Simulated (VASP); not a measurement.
Wanted: the native input for a VASP 6.6.1 run.

```yaml
Task: single point
Functional: PBEsol
Potentials_or_basis: VASP PAW PBE potentials, release 64 (Ge_d, Sn_d)
Cutoff: 500 eV
k_mesh: 5 × 5 × 5
Occupations: fermi-dirac, width 0.02 eV
Spin: no spin polarisation
Dipole_correction: no
Further_INCAR_settings: ALGO = Normal; EDIFF = 1e-06; NBANDS = 51
```

The structure of SnGe2 lies in POSCAR:

```
SnGe2
1.0
    4.2416974267      0.0000000000      0.0000000000
   -2.1208487133      3.6734177267      0.0000000000
    0.0000000000      0.0000000000     10.3577214391
Ge Sn
4 2
Direct
    0.0000000000      0.0000000000      0.8818589600
    0.6666666667      0.3333333333      0.5355174596
    0.3333333333      0.6666666667      0.4644825404
    0.0000000000      0.0000000000      0.1181410400
    0.3333333333      0.6666666667      0.2080188601
    0.6666666667      0.3333333333      0.7919811399
```

These files were run (other wordings do the same):

INCAR

```
PREC = Accurate
ENCUT = 500
EDIFF = 1E-6
ISMEAR = -1
SIGMA = 0.02
LREAL = False
LASPH = True
NELM = 120
ALGO = Normal
ISIF = 2
LWAVE = False
LCHARG = True
GGA = PS
LELF = True
LVHAR = True
NBANDS = 51
GGA_COMPAT = False
```

KPOINTS

```
Automatic mesh
0
Gamma
  5 5 5
```

Potentials or basis: VASP PAW PBE potentials, release 64 (Ge_d, Sn_d).

The run is started by

```console
$ cat potpaw_PBE.64/Ge_d/POTCAR potpaw_PBE.64/Sn_d/POTCAR > POTCAR
$ mpirun -np 1 vasp_std > vasp.out
```

Results of the run:

The pressure is -0.3 GPa, the largest force is 0.151 eV/Å and the band gap on the k mesh is zero (bands 42 and 43 overlap by 0.25 eV).

Caveat: semilocal functionals underestimate gaps, and a narrow one can read as zero; the PAW data sets were made with another functional, which shifts forces and pressure a little; spin-orbit coupling is left out, which moves the levels of the heavy elements.

Run time: 2.6 min on 1 thread of Intel Xeon 8481C (shared host), peak memory 0.33 GiB.
